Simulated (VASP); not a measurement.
A run of VASP 6.6.1:

The input INCAR:

```
SYSTEM = Zn4Te3O
PREC = Accurate ; ENCUT = 600
EDIFF = 1E-6 ; ISMEAR = 0
SIGMA = 0.15 ; LREAL = .FALSE.
LASPH = .TRUE. ; NELM = 120
ALGO = Normal ; ISIF = 2
LWAVE = .FALSE. ; LCHARG = .TRUE.
GGA = PE ; LELF = .TRUE.
LVHAR = .TRUE. ; NBANDS = 46
GGA_COMPAT = .FALSE.
```

The input KPOINTS:

```
regular mesh
0
G
  2 2 2
  0 0 0
```

File POSCAR:

```
Zn4Te3O
1.0
    5.8301735247      0.0000000000      0.0000000000
    0.0000000000      5.8301735247      0.0000000000
    0.0000000000      0.0000000000      5.8301735247
Zn Te O
4 3 1
Direct
    0.2054366077      0.7945633923      0.7945633923
    0.7945633923      0.7945633923      0.2054366077
    0.7945633923      0.2054366077      0.7945633923
    0.2054366077      0.2054366077      0.2054366077
    0.5000000000      0.0000000000      0.5000000000
    0.0000000000      0.5000000000      0.5000000000
    0.5000000000      0.5000000000      0.0000000000
    0.0000000000      0.0000000000      0.0000000000
```

Potentials or basis: VASP PAW PBE potentials, release 64 (Zn, Te, O).

Command:

```bash
$ cat potpaw_PBE.64/Zn/POTCAR potpaw_PBE.64/Te/POTCAR potpaw_PBE.64/O/POTCAR > POTCAR
$ mpirun -np 1 vasp_std > vasp.out
```

Hardware: 1 thread of Intel Xeon 8481C (shared host).

Problem. Estimate the wall time of this run.

Solution. It took 71 s on 1 thread of Intel Xeon 8481C, with other jobs on the host, peak memory 0.34 GiB. Counts: scf iterations 16, k points 4.
